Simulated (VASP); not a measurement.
# Na6ZnGa2 (C2/m) in VASP: notebook

Runs on Na6ZnGa2. Level: PBE. Tasks: single point.

Program: VASP 6.6.1. These are calculated values, not measurements. Logs are shortened: lines on timing, memory, paths and dates and some standing lists are left out, and cuts for length are marked.

## Step 1: The cell of the first run

It takes space group C2/m (No. 12, monoclinic). The conventional cell has a = 9.797 Å, b = 5.321 Å, c = 9.057 Å, α = 90.00°, β = 98.07°, γ = 90.00°. Ga (site symmetry m) has 1 Zn at 2.49 Å and 10 Na at 3.07 to 3.62 Å within 3.7 Å. Zn (site symmetry 2/m) has 2 Ga at 2.49 Å and 6 Na at 3.02 to 3.35 Å within 3.4 Å. Na (site symmetry m) has 3 Ga at 3.16 to 3.19 Å and 11 Na at 3.17 to 4.35 Å and 2 Zn at 3.69 Å within 4.4 Å. Within 4.1 Å of Na (site symmetry m) lie 3 Zn at 3.02 to 3.35 Å and 8 Na at 3.12 to 4.09 Å and 3 Ga at 3.22 to 3.41 Å. Na (site symmetry m) has 4 Ga at 3.07 to 3.62 Å and 7 Na at 3.13 to 3.57 Å within 4.0 Å.

## Step 2: Single point, PBE

The input, INCAR:

```
SYSTEM = Na6ZnGa2
PREC = Accurate
ENCUT = 500
EDIFF = 1E-6
ISMEAR = -1
SIGMA = 0.0234
LREAL = .FALSE.
LASPH = .TRUE.
NELM = 120
ALGO = Normal
ISIF = 2
LWAVE = .FALSE.
LCHARG = .TRUE.
GGA = PE
LELF = .TRUE.
LVHAR = .TRUE.
NBANDS = 50
GGA_COMPAT = .FALSE.
```

The input, KPOINTS:

```
Automatic mesh
0
G
  4 4 2
  0 0 0
```

The input, POSCAR:

```
Na6ZnGa2
1.0
    0.0000000000      5.3213120000      0.0000000000
    4.8985860000     -2.6606560000      0.0000000000
    1.2714930000      0.0000000000     -8.9676150000
Ga Zn Na
2 1 6
Direct
    0.1447400000      0.2894800000      0.7509700000
    0.8552600000      0.7105200000      0.2490300000
    0.0000000000      0.0000000000      0.0000000000
    0.4703000000      0.9406000000      0.7247000000
    0.5297000000      0.0594000000      0.2753000000
    0.2926000000      0.5852000000      0.0705000000
    0.7074000000      0.4148000000      0.9295000000
    0.1736000000      0.3472000000      0.4092000000
    0.8264000000      0.6528000000      0.5908000000
```

Potentials or basis: VASP PAW PBE potentials, release 64 (Ga_d, Zn, Na_pv).

Run with:

```
cat potpaw_PBE.64/Ga_d/POTCAR potpaw_PBE.64/Zn/POTCAR potpaw_PBE.64/Na_pv/POTCAR > POTCAR
mpirun -np 1 vasp_std > vasp.out
```

OUTCAR:

```text
SYSTEM = Na6ZnGa2
   PREC = Accurate
   ENCUT = 500
   EDIFF = 1E-6
   ISMEAR = -1
   LREAL = .FALSE.
   LASPH = .TRUE.
   NELM = 120
   ISIF = 2
   GGA = PE

 ion  position               nearest neighbor table
   1  0.145  0.289  0.751-   3 2.49
   2  0.855  0.711  0.249-   3 2.49
   3  0.000  0.000  0.000-   1 2.49   2 2.49
   4  0.470  0.941  0.725-
   5  0.530  0.059  0.275-
   6  0.293  0.585  0.071-
   7  0.707  0.415  0.929-
   8  0.174  0.347  0.409-
   9  0.826  0.653  0.591-

  LATTYP: Found a base centered monoclinic cell.
 ALAT       =     9.7971720000
 B/A-ratio  =     0.5431477573
 C/A-ratio  =     0.9244817967
 COS(beta)  =    -0.1403831156

  Lattice vectors:

 A1 = (  -4.8985860000,  -2.6606560000,   0.0000000000)
 A2 = (  -4.8985860000,   2.6606560000,   0.0000000000)
 A3 = (   1.2714930000,   0.0000000000,  -8.9676150000)

Analysis of symmetry for initial positions (statically):
=====================================================================
 Subroutine PRICEL returns:
 Original cell was already a primitive cell.

 Routine SETGRP: Setting up the symmetry group for a
 base centered monoclinic supercell.

 Subroutine GETGRP returns: Found  4 space group operations
 (whereof  4 operations were pure point group operations)
 out of a pool of  4 trial point group operations.

The static configuration has the point symmetry C_2h.

Analysis of symmetry for dynamics (positions and initial velocities):
=====================================================================
 Subroutine PRICEL returns:
 Original cell was already a primitive cell.

 Routine SETGRP: Setting up the symmetry group for a
 base centered monoclinic supercell.

 Subroutine GETGRP returns: Found  4 space group operations
 (whereof  4 operations were pure point group operations)
 out of a pool of  4 trial point group operations.

The dynamic configuration has the point symmetry C_2h.

 Subroutine INISYM returns: Found  4 space group operations
 (whereof  4 operations are pure point group operations),
 and found     1 'primitive' translations

[... 91 lines left out ...]
   ISPIN  =      1    spin polarized calculation?
   LNONCOLLINEAR =      F non collinear calculations
   LSORBIT =      F    spin-orbit coupling
   LASPH  =      T    aspherical Exc in radial PAW
   ENCUT  =  500.0 eV  36.75 Ry    6.06 a.u.   9.70 10.16 16.51*2*pi/ulx,y,z
   NELM   =    120;   NELMIN=  2; NELMDL= -5     # of ELM steps
   EDIFF  = 0.1E-05   stopping-criterion for ELM
   LREAL  =      F    real-space projection
[... 7 lines left out ...]
   TEBEG  =    0.0;   TEEND  =   0.0 temperature during run
   PSTRESS=    0.0 pullay stress
   NELECT =      80.0000    total number of electrons
   NUPDOWN=      -1.0000    fix difference up-down
   EMIN   =  10.00;   EMAX   =-10.00  energy-range for DOS
   EFERMI =   0.00;   METHOD = LEGACY
   ISMEAR =    -1;   SIGMA  =   0.02  broadening in eV -4-tet -1-fermi 0-gaus
   EFERMI_NEDOS =   21; number of points for ismear=-14 and -15
   IALGO  =     38    algorithm
   IMIX   =      4    mixing-type and parameters
     AMIX     =   0.40;   BMIX     =  1.00
     AMIX_MAG =   1.60;   BMIX_MAG =  1.00
  volume/ion in A,a.u.               =      25.97       175.28
  Fermi-wavevector in a.u.,A,eV,Ry     =   1.145116  2.163955 17.841182  1.311290
  Thomas-Fermi vector in A             =   2.281805
   LORBIT       =      0    0 simple, 1 ext, 2 COOP (PROOUT), +10 PAW based schemes
   GGA     = PE    functional components
   LHFCALC =     F    Hartree Fock is set to
   AEXX    =    0.0000 exact exchange contribution
   IVDW    =     0    specifies the selected vdW correction
   LEPSILON=     F    determine dielectric tensor
   LRPA    =     F    only Hartree local field effects (RPA)
 non-spin polarized calculation
  energy-cutoff  :      500.00
  volume of cell :      233.76
 maximum number of plane-waves:      5966
 NGX is ok and might be reduce to    40

 number of electron      80.0000002 magnetization

 Free energy of the ion-electron system (eV)
  ---------------------------------------------------
  ext. energy  EPLUGINS =         0.00000000
  ---------------------------------------------------
  free energy    TOTEN  =       -14.78174620 eV

  energy without entropy =      -14.77102684  energy(sigma->0) =      -14.77638652

 E-fermi :   1.4021     XC(G=0):  -8.0031

 val. band max:        1.3949755617   @ k =   0.2500   0.2500   0.5000
 cond. band min:       1.4900389084   @ k =   0.2500   0.0000   0.0000
 fundamental gap:      0.0950633467
 Fermi energy:         1.4020783162

 k-point     1 :       0.0000    0.0000    0.0000
  band No.  band energies     occupation
      1     -23.1072      2.00000
      2     -23.1043      2.00000
      3     -23.1043      2.00000
      4     -23.0867      2.00000
      5     -23.0742      2.00000
      6     -23.0445      2.00000
[... 731 lines left out ...]
     49       5.9209      0.00000
     50       7.5602      0.00000

------------------------ aborting loop because EDIFF is reached ----------------------------------------

  FORCE on cell =-STRESS in cart. coord.  units (eV):
  Direction    XX          YY          ZZ          XY          YZ          ZX
  --------------------------------------------------------------------------------------
  -------------------------------------------------------------------------------------
  Total        0.4918471      0.2510236      2.5534882      0.0000000      0.0000000      0.0542687
  in kB        3.3711204      1.7205163     17.5016111      0.0000000      0.0000000      0.3719578
  external PRESSURE =       7.5310826 kB  Pullay stress =       0.0000000 kB

 VOLUME and BASIS-vectors are now :
 -----------------------------------------------------------------------------
  energy-cutoff  :      500.00
  volume of cell :      233.76
      direct lattice vectors                 reciprocal lattice vectors
     0.000000000  5.321312000  0.000000000     0.102070271  0.187923580  0.014472258
     4.898586000 -2.660656000  0.000000000     0.204140542  0.000000000  0.028944515
     1.271493000  0.000000000 -8.967615000     0.000000000  0.000000000 -0.111512370

 POSITION                                       TOTAL-FORCE (eV/Angst)
 -----------------------------------------------------------------------------------
      2.37290      0.00000     -6.73441        -0.038915     -0.000000      0.143719
      3.79718      2.66066     -2.23321         0.038915      0.000000     -0.143719
      0.00000      0.00000      0.00000         0.000000      0.000000      0.000000
      5.52906      0.00000     -6.49883        -0.016717     -0.000000      0.074196
      0.64102      2.66066     -2.46878         0.016717      0.000000     -0.074196
      2.95629      0.00000     -0.63222         0.102284     -0.000000      0.052583
      3.21379      2.66066     -8.33540        -0.102284      0.000000     -0.052583
      2.22108      0.00000     -3.66955         0.034948      0.000000     -0.144577
      3.94900      2.66066     -5.29807        -0.034948      0.000000      0.144577
 -----------------------------------------------------------------------------------
    total drift:                                0.000000     -0.000000     -0.000000

  FREE ENERGIE OF THE ION-ELECTRON SYSTEM (eV)
  ---------------------------------------------------
  free  energy   TOTEN  =       -14.7817461997 eV

  energy  without entropy=      -14.7710268411  energy(sigma->0) =      -14.77638652
```

OSZICAR:

```text
N       E                     dE             d eps       ncg     rms          rms(c)
DAV:   1     0.735192465974E+03    0.73519E+03   -0.40328E+04  1428   0.204E+03
DAV:   2     0.718294566452E+02   -0.66336E+03   -0.64919E+03  1400   0.567E+02
DAV:   3    -0.121659114916E+02   -0.83995E+02   -0.82386E+02  1628   0.190E+02
DAV:   4    -0.152229237822E+02   -0.30570E+01   -0.30394E+01  1500   0.381E+01
DAV:   5    -0.152992677338E+02   -0.76344E-01   -0.76283E-01  1638   0.616E+00    0.322E+00
DAV:   6    -0.148714645075E+02    0.42780E+00   -0.94423E-01  1554   0.834E+00    0.188E+00
DAV:   7    -0.147896336816E+02    0.81831E-01   -0.30922E-01  1710   0.274E+00    0.691E-01
DAV:   8    -0.147815786774E+02    0.80550E-02   -0.43287E-02  1546   0.133E+00    0.324E-01
DAV:   9    -0.147817030876E+02   -0.12441E-03   -0.49720E-03  1478   0.475E-01    0.743E-02
DAV:  10    -0.147817306473E+02   -0.27560E-04   -0.40477E-04  1636   0.178E-01    0.330E-02
DAV:  11    -0.147817423914E+02   -0.11744E-04   -0.45407E-05  1670   0.595E-02    0.171E-02
DAV:  12    -0.147817458649E+02   -0.34735E-05   -0.11962E-05  1566   0.285E-02    0.266E-03
DAV:  13    -0.147817461997E+02   -0.33479E-06   -0.22693E-06  1156   0.129E-02
   1 F= -.14781746E+02 E0= -.14776387E+02  d E =-.107194E-01
```

It took 4.4 min on 1 thread of Intel Xeon 8481C, shared host; peak memory 0.4 GiB.

Results:

* Free energy: -14.7817 eV
* Pressure: 0.8 GPa
* Largest force: 0.149 eV/Å
* Band gap on the k mesh: zero (bands 40 and 41 overlap by 0.69 eV)

Forces on the atoms (eV/Å):
```
Ga  -0.039  0.000  0.144
Ga   0.039  0.000 -0.144
Zn   0.000  0.000  0.000
Na  -0.017  0.000  0.074
Na   0.017  0.000 -0.074
Na   0.102  0.000  0.053
Na  -0.102  0.000 -0.053
Na   0.035  0.000 -0.145
Na  -0.035  0.000  0.145
```

## Step 3: Single point, PBE

The input, INCAR:

```
PREC = Accurate ; ENCUT = 500
EDIFF = 1E-6 ; ISMEAR = -1
SIGMA = 0.0234 ; LREAL = False
LASPH = True ; NELM = 120
ALGO = Normal ; ISIF = 2
LWAVE = False ; LCHARG = True
GGA = PE ; LELF = True
LVHAR = True ; NBANDS = 50
GGA_COMPAT = False
```

The input, KPOINTS:

```
Automatic mesh
0
Gamma
  4 4 2
```

POSCAR is that of step 2.

Potentials or basis: VASP PAW PBE potentials, release 64 (Ga_d, Zn, Na_pv).

Run with:

```
cat potpaw_PBE.64/Ga_d/POTCAR potpaw_PBE.64/Zn/POTCAR potpaw_PBE.64/Na_pv/POTCAR > POTCAR
mpirun -np 1 vasp_std > vasp.out
```

Wall time 3.9 min (1 thread of Intel Xeon 8481C, shared host); peak memory 0.4 GiB.

It converged, with:

| Item | Value |
| --- | --- |
| Free energy | -14.7817 eV |
| Pressure | 0.8 GPa |
| Largest force | 0.149 eV/Å |
| Band gap on the k mesh | zero (bands 40 and 41 overlap by 0.69 eV) |

Forces on the atoms (eV/Å):
```
Ga  -0.039  0.000  0.144
Ga   0.039  0.000 -0.144
Zn   0.000  0.000  0.000
Na  -0.017  0.000  0.074
Na   0.017  0.000 -0.074
Na   0.102  0.000  0.053
Na  -0.102  0.000 -0.053
Na   0.035  0.000 -0.145
Na  -0.035  0.000  0.145
```

Stress tensor (GPa, compression positive):
```
0.34 0.00 0.04
0.00 0.17 0.00
0.04 0.00 1.75
```

Levels at points of the mesh, in eV from the Fermi level:
```
           k point  band 37  band 38  band 39  band 40  band 41  band 42  band 43  band 44
(0.00, 0.00, 0.00)     0.09     0.10     0.39     0.46     0.51     0.82     1.13     2.67
(0.50, 0.00, 0.00)    -2.39    -1.32    -0.68    -0.21    -0.17     0.84     1.31     1.63
(0.00, 0.50, 0.00)    -2.09    -1.49    -1.17    -0.41     0.80     1.35     2.04     2.28
(0.00, 0.00, 0.50)    -1.56     0.30     0.30     0.31     1.01     1.22     1.62     2.40
(0.50, 0.00, 0.50)    -2.38    -1.14    -0.60    -0.28     0.10     0.85     1.17     1.49
(0.00, 0.50, 0.50)    -2.45    -0.41    -0.26    -0.10     0.38     0.39     1.01     2.04
```

The gap in the log of VASP goes by the Fermi energy; the results here count the filled bands.